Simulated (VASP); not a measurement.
# CdTe (R-3m) in VASP: relaxation of cell and atoms with PBE

Aim: the relaxation of cell and atoms of CdTe with PBE.

Everything below comes from runs of VASP 6.6.1. Logs are shortened: lines on timing, memory, paths and dates and some standing lists are left out, and cuts for length are marked.

## Step 1: The cell of the first run

Symmetry: R-3m, No. 166, trigonal system. Conventional cell: a = 4.208 Å, b = 4.208 Å, c = 10.448 Å, α = 90.00°, β = 90.00°, γ = 120.00°. Within 3.9 Å of Cd (site symmetry -3m) lie 6 Te at 2.99 Å. Te (site symmetry -3m) has 6 Cd at 2.99 Å within 3.9 Å.

## Step 2: Relaxation of cell and atoms, PBE, target pressure 2 GPa, at which the enthalpy is minimised

INCAR

```
ALGO = Normal
EDIFF = 1E-7
EDIFFG = -0.005
ENCUT = 500
GGA = PE
GGA_COMPAT = False
IBRION = 2
ISIF = 3
ISMEAR = 0
LASPH = True
LCHARG = False
LREAL = False
LWAVE = False
NELM = 120
NELMIN = 4
NSW = 80
PREC = Accurate
PSTRESS = 20.0
SIGMA = 0.03
```

KPOINTS

```
k-points
0
Gamma
  8 8 4
```

POSCAR

```
CdTe
1.0
    4.2083641781      0.0000000000      0.0000000000
   -2.1041820891      3.6445502866      0.0000000000
    0.0000000000      0.0000000000     10.4480771284
Cd Te
3 3
Direct
    0.0000000000      0.3333333333      0.6666666667
    0.6666666667      0.6666666667      0.0000000000
    0.3333333333      0.0000000000      0.3333333333
    0.0000000000      0.3333333333      0.1666666667
    0.6666666667      0.6666666667      0.5000000000
    0.3333333333      0.0000000000      0.8333333333
```

Potentials or basis: VASP PAW PBE potentials, release 64 (Cd, Te).

Launch:

```sh
> cat potpaw_PBE.64/Cd/POTCAR potpaw_PBE.64/Te/POTCAR > POTCAR
> mpirun -np 1 vasp_std > vasp.out
```

OUTCAR:

```text
EDIFF = 1E-7
   EDIFFG = -0.005
   ENCUT = 500
   GGA = PE
   IBRION = 2
   ISIF = 3
   ISMEAR = 0
   LASPH = True
   LREAL = False
   NELM = 120
   NELMIN = 4
   NSW = 80
   PREC = Accurate
   PSTRESS = 20.0

 ion  position               nearest neighbor table
   1  0.000  0.333  0.667-   6 2.99   6 2.99   6 2.99   5 2.99   5 2.99   5 2.99
   2  0.667  0.667  0.000-   6 2.99   4 2.99   4 2.99   6 2.99   4 2.99   6 2.99
   3  0.333  0.000  0.333-   4 2.99   4 2.99   4 2.99   5 2.99   5 2.99   5 2.99
   4  0.000  0.333  0.167-   3 2.99   3 2.99   3 2.99   2 2.99   2 2.99   2 2.99
   5  0.667  0.667  0.500-   3 2.99   1 2.99   1 2.99   3 2.99   1 2.99   3 2.99
   6  0.333  0.000  0.833-   1 2.99   1 2.99   1 2.99   2 2.99   2 2.99   2 2.99

  LATTYP: Found a hexagonal cell.
 ALAT       =     4.2083641781
 C/A-ratio  =     2.4826932001

  Lattice vectors:

 A1 = (   4.2083641781,   0.0000000000,   0.0000000000)
 A2 = (  -2.1041820891,   3.6445502866,   0.0000000000)
 A3 = (   0.0000000000,   0.0000000000,  10.4480771284)

Analysis of symmetry for initial positions (statically):
=====================================================================
 Subroutine PRICEL returns following result:

  LATTYP: Found a trigonal (rhomboedric) cell.
 ALAT       =     4.2464796245
 COS(alpha) =     0.5089354932

  Lattice vectors:

 A1 = (   0.0000000000,  -2.4297001908,   3.4826923758)
 A2 = (   2.1041820890,   1.2148500950,   3.4826923768)
 A3 = (  -2.1041820891,   1.2148500958,   3.4826923758)

   3 primitive cells build up your supercell.

 Routine SETGRP: Setting up the symmetry group for a
 hexagonal supercell.

 Subroutine GETGRP returns: Found 12 space group operations
 (whereof  2 operations were pure point group operations)
 out of a pool of 24 trial point group operations.

The static configuration has the point symmetry C_2 .
 The point group associated with its full space group is D_3d.

Analysis of symmetry for dynamics (positions and initial velocities):
=====================================================================
 Subroutine PRICEL returns following result:

  LATTYP: Found a trigonal (rhomboedric) cell.
 ALAT       =     4.2464796245
 COS(alpha) =     0.5089354932

  Lattice vectors:

 A1 = (   0.0000000000,  -2.4297001908,   3.4826923758)
 A2 = (   2.1041820890,   1.2148500950,   3.4826923768)
 A3 = (  -2.1041820891,   1.2148500958,   3.4826923758)

   3 primitive cells build up your supercell.

 Routine SETGRP: Setting up the symmetry group for a
 hexagonal supercell.

 Subroutine GETGRP returns: Found 12 space group operations
 (whereof  2 operations were pure point group operations)
 out of a pool of 24 trial point group operations.

The dynamic configuration has the point symmetry C_2 .
 The point group associated with its full space group is D_3d.

 Subroutine INISYM returns: Found 12 space group operations
 (whereof  2 operations are pure point group operations),
 and found     3 'primitive' translations

----------------------------------------------------------------------------------------

                                     Primitive cell

  volume of cell :      53.4161

  direct lattice vectors                    reciprocal lattice vectors
     0.000000000 -2.429700191  3.482692376    -0.000000000 -0.274382275  0.095711391
     2.104182089  1.214850095  3.482692377     0.237622021  0.137191138  0.095711391
    -2.104182089  1.214850096  3.482692376    -0.237622021  0.137191138  0.095711391

  length of vectors
     4.246479625  4.246479625  4.246479625     0.290596462  0.290596462  0.290596462

  position of ions in fractional coordinates (direct lattice)
     0.333333333  0.666666667  0.000000000
     0.833333333  0.166666667  0.500000000

  ion indices of the primitive-cell ions
   primitive index   ion index
                 1           1
                 2           6

----------------------------------------------------------------------------------------

 KPOINTS: k-points

Automatic generation of k-mesh.
 Grid dimensions read from file:
 generate k-points for:    8    8    4

 Generating k-lattice:

  Cartesian coordinates                     Fractional coordinates (reciprocal lattice)
     0.029702753  0.017148892  0.000000000     0.125000000  0.000000000  0.000000000
     0.000000000  0.034297784  0.000000000     0.000000000  0.125000000  0.000000000
     0.000000000  0.000000000  0.023927848     0.000000000  0.000000000  0.250000000

  Length of vectors
     0.034297784  0.034297784  0.023927848

  Shift w.r.t. Gamma in fractional coordinates (k-lattice)
     0.000000000  0.000000000  0.000000000

 Subroutine IBZKPT returns following result:
 ===========================================

 Found     35 irreducible k-points:

 Following reciprocal coordinates:
            Coordinates               Weight
  0.000000  0.000000  0.000000      1.000000
  0.125000  0.000000  0.000000      6.000000
  0.250000  0.000000  0.000000      6.000000
  0.375000  0.000000  0.000000      6.000000
  0.500000  0.000000  0.000000      3.000000
  0.125000  0.125000  0.000000      6.000000
[... 16 lines left out ...]
 -0.125000  0.500000  0.250000     12.000000
  0.250000  0.250000  0.250000     12.000000
 [... further k-points ...]
   k-points           NKPTS =     35   k-points in BZ     NKDIM =     35   number of bands    NBANDS=     32
   number of dos      NEDOS =    301   number of ions     NIONS =      6
   total plane-waves  NPLWV =  81920
   dimension x,y,z NGX =    32 NGY =   32 NGZ =   80
   dimension x,y,z NGXF=    64 NGYF=   64 NGZF=  160
   ions per type =               3   3
   NGX,Y,Z   is equivalent  to a cutoff of  12.64, 12.64, 12.73 a.u.
   NGXF,Y,Z  is equivalent  to a cutoff of  25.28, 25.28, 25.46 a.u.
 SYSTEM =  unknown system
   PREC   = accura    normal or accurate (medium, high low for compatibility)
   ISTART =      0    job   : 0-new  1-cont  2-samecut
   ICHARG =      2    charge: 1-file 2-atom 10-const
   ISPIN  =      1    spin polarized calculation?
   LNONCOLLINEAR =      F non collinear calculations
   LSORBIT =      F    spin-orbit coupling
   LASPH  =      T    aspherical Exc in radial PAW
   ENCUT  =  500.0 eV  36.75 Ry    6.06 a.u.   7.67  7.67 19.05*2*pi/ulx,y,z
   NELM   =    120;   NELMIN=  4; NELMDL= -5     # of ELM steps
   EDIFF  = 0.1E-06   stopping-criterion for ELM
   LREAL  =      F    real-space projection
   EDIFFG = -.5E-02   stopping-criterion for IOM
   NSW    =     80    number of steps for IOM
   IBRION =      2    ionic relax: 0-MD 1-quasi-New 2-CG
   NFREE  =      1    steps in history (QN), initial steepest desc. (CG)
   ISIF   =      3    stress and relaxation
   ISYM   =      2    0-nonsym 1-usesym 2-fastsym
   POTIM  = 0.5000    time-step for ionic-motion
   TEBEG  =    0.0;   TEEND  =   0.0 temperature during run
   PSTRESS=   20.0 pullay stress
   NELECT =      54.0000    total number of electrons
   NUPDOWN=      -1.0000    fix difference up-down
   EMIN   =  10.00;   EMAX   =-10.00  energy-range for DOS
   EFERMI =   0.00;   METHOD = LEGACY
   ISMEAR =     0;   SIGMA  =   0.03  broadening in eV -4-tet -1-fermi 0-gaus
   EFERMI_NEDOS =   21; number of points for ismear=-14 and -15
   IALGO  =     38    algorithm
   IMIX   =      4    mixing-type and parameters
     AMIX     =   0.40;   BMIX     =  1.00
     AMIX_MAG =   1.60;   BMIX_MAG =  1.00
  volume/ion in A,a.u.               =      26.71       180.23
  Fermi-wavevector in a.u.,A,eV,Ry     =   1.139222  2.152817 17.657992  1.297826
  Thomas-Fermi vector in A             =   2.275925
   LORBIT       =      0    0 simple, 1 ext, 2 COOP (PROOUT), +10 PAW based schemes
   GGA     = PE    functional components
   LHFCALC =     F    Hartree Fock is set to
   AEXX    =    0.0000 exact exchange contribution
   IVDW    =     0    specifies the selected vdW correction
   LEPSILON=     F    determine dielectric tensor
   LRPA    =     F    only Hartree local field effects (RPA)
 conjugate gradient relaxation of ions
 non-spin polarized calculation
 Gauss-broadening in eV      SIGMA  =   0.03
  energy-cutoff  :      500.00
  volume of cell :      160.25
 maximum number of plane-waves:      4113
 NGX is ok and might be reduce to    32

--------------------------------------- Ionic step        1  -------------------------------------------

 number of electron      54.0000001 magnetization

 Free energy of the ion-electron system (eV)
  ---------------------------------------------------
  ext. energy  EPLUGINS =         0.00000000
  ---------------------------------------------------
  free energy    TOTEN  =       -13.19897256 eV

  energy without entropy =      -13.19659790  energy(sigma->0) =      -13.19778523

 E-fermi :   4.5750     XC(G=0): -10.0133

 val. band max:        4.5576675534   @ k =   0.5000   0.0000   0.5000
 cond. band min:       4.5776842974   @ k =   0.2500   0.1250   0.0000
 fundamental gap:      0.0200167440
 Fermi energy:         4.5750228920

 k-point     1 :       0.0000    0.0000    0.0000
  band No.  band energies     occupation
      1      -7.4041      2.00000
      2      -6.5828      2.00000
      3      -6.5828      2.00000
      4      -3.9762      2.00000
      5      -3.9762      2.00000
      6      -3.9762      2.00000
[... 24 lines left out ...]
     31       9.2545      0.00000
     32       9.2545      0.00000
[... 953 lines left out ...]
 POSITION                                       TOTAL-FORCE (eV/Angst)
 -----------------------------------------------------------------------------------
      3.55019      1.22982      7.05113         0.000000      0.000000     -0.000000
      1.42008      2.45964     -0.00000         0.000000      0.000000      0.000000
     -0.71004      3.68946      3.52557        -0.000000     -0.000000      0.000000
     -0.71004      1.22982      1.76278         0.000000      0.000000      0.000000
      1.42008      2.45964      5.28835         0.000000     -0.000000      0.000000
      1.42008     -0.00000      8.81391         0.000000      0.000000      0.000000
 -----------------------------------------------------------------------------------
    total drift:                                0.000009      0.000016      0.000000

  FREE ENERGIE OF THE ION-ELECTRON SYSTEM (eV)
  ---------------------------------------------------
  free  energy   TOTEN  =       -13.3131144361 eV

  energy  without entropy=      -13.3103507322  energy(sigma->0) =      -13.31173258

  enthalpy is  TOTEN    =       -11.2378896191 eV   P V=        2.0752248171

--------------------------------------- Ionic step        5  -------------------------------------------

 number of electron      54.0000000 magnetization

 Free energy of the ion-electron system (eV)
  ---------------------------------------------------
  ext. energy  EPLUGINS =         0.00000000
  ---------------------------------------------------
  free energy    TOTEN  =       -13.31166644 eV

  energy without entropy =      -13.30889609  energy(sigma->0) =      -13.31028127

 E-fermi :   4.1888     XC(G=0):  -9.8426

 val. band max:        4.1850217001   @ k =   0.0000   0.0000   0.2500
 cond. band min:       4.1889652904   @ k =   0.2500   0.1250   0.0000
 fundamental gap:      0.0039435903
 Fermi energy:         4.1887823310

 k-point     1 :       0.0000    0.0000    0.0000
  band No.  band energies     occupation
      1      -7.5471      2.00000
      2      -6.7836      2.00000
      3      -6.7836      2.00000
      4      -4.2569      2.00000
      5      -4.2569      2.00000
      6      -4.2569      2.00000
[... 24 lines left out ...]
     31       8.8723      0.00000
     32       8.8723      0.00000
[... 818 lines left out ...]
 VOLUME and BASIS-vectors are now :
 -----------------------------------------------------------------------------
  energy-cutoff  :      500.00
  volume of cell :      166.13
      direct lattice vectors                 reciprocal lattice vectors
     4.259810196 -0.000000000  0.000000000     0.234752243  0.135534271 -0.000000000
    -2.129905098  3.689103845 -0.000000000     0.000000000  0.271068542 -0.000000000
     0.000000000  0.000000000 10.571235017    -0.000000000  0.000000000  0.094596327

 POSITION                                       TOTAL-FORCE (eV/Angst)
 -----------------------------------------------------------------------------------
     -0.70997      1.22970      7.04749         0.000000     -0.000000     -0.000000
      1.41994      2.45940      0.00000        -0.000000     -0.000000      0.000000
      1.41994     -0.00000      3.52375         0.000000      0.000000      0.000000
     -0.70997      1.22970      1.76187        -0.000000      0.000000     -0.000000
      1.41994      2.45940      5.28562        -0.000000      0.000000      0.000000
      1.41994     -0.00000      8.80936        -0.000000      0.000000      0.000000
 -----------------------------------------------------------------------------------
    total drift:                                0.000009      0.000015      0.000000

  FREE ENERGIE OF THE ION-ELECTRON SYSTEM (eV)
  ---------------------------------------------------
  free  energy   TOTEN  =       -13.3116664449 eV

  energy  without entropy=      -13.3088960893  energy(sigma->0) =      -13.31028127

  enthalpy is  TOTEN    =       -11.2379170588 eV   P V=        2.0737493861

 reached required accuracy - stopping structural energy minimisation
```

Wall time 12 min (1 thread of Oxide Virtual Turin-like, shared host); peak memory 0.34 GiB.

Results:

```yaml
Free_energy: -13.3117 eV
Relaxed_volume: 27.69 Å³/atom
Relaxed_cell: a = 4.260 Å, b = 4.260 Å, c = 10.571 Å, α = 90.00°, β = 90.00°, γ = 120.00°
Space_group_after_relaxing_to_0.1_Å: Fm-3m (No. 225)
Energy_change_on_relaxing_the_run_minimises_the_enthalpy: -18.8 meV/atom
Ionic_steps: 5
Pressure_after_relaxing: 2.0 GPa
Band_gap_on_the_k_mesh: zero (bands 27 and 28 overlap by 0.83 eV)
```

Step by step:
```tsv
step	energy change (eV)	largest force (eV/Å)	pressure (GPa)	volume (Å³)
1	0.0000	0.0000	4.22	160.25
2	-0.1399	0.0000	1.08	168.97
3	-0.1127	0.0000	2.00	166.12
4	-0.1141	0.0000	1.97	166.24
5	-0.1127	0.0000	2.00	166.13
```

Final structure:
```yaml
crystal:
  lattice:
    - [4.25981, 0.00000, 0.00000]
    - [-2.12991, 3.68910, 0.00000]
    - [0.00000, 0.00000, 10.57124]
  atoms:
    - { symbol: Cd, position: [0.00000, 0.33333, 0.66667] }
    - { symbol: Cd, position: [0.66667, 0.66667, 0.00000] }
    - { symbol: Cd, position: [0.33333, 0.00000, 0.33333] }
    - { symbol: Te, position: [0.00000, 0.33333, 0.16667] }
    - { symbol: Te, position: [0.66667, 0.66667, 0.50000] }
    - { symbol: Te, position: [0.33333, 0.00000, 0.83333] }
```

Levels at points of the mesh, in eV from the Fermi level:
```
           k point  band 25  band 26  band 27  band 28  band 29  band 30
(0.00, 0.00, 0.00)    -0.11    -0.11    -0.11     0.49     2.93     2.93
(0.50, 0.00, 0.00)    -1.37    -1.26    -0.72    -0.72     2.10     2.10
(0.00, 0.00, 0.50)    -0.33     0.04     0.04     2.21     2.21     2.82
(0.50, 0.00, 0.50)    -1.70    -0.02    -0.01     0.23     0.23     2.72
```

Caveat: the cell is relaxed towards a set pressure, so the run minimises the enthalpy, not the energy; spin-orbit coupling is left out, which moves the levels of the heavy elements.
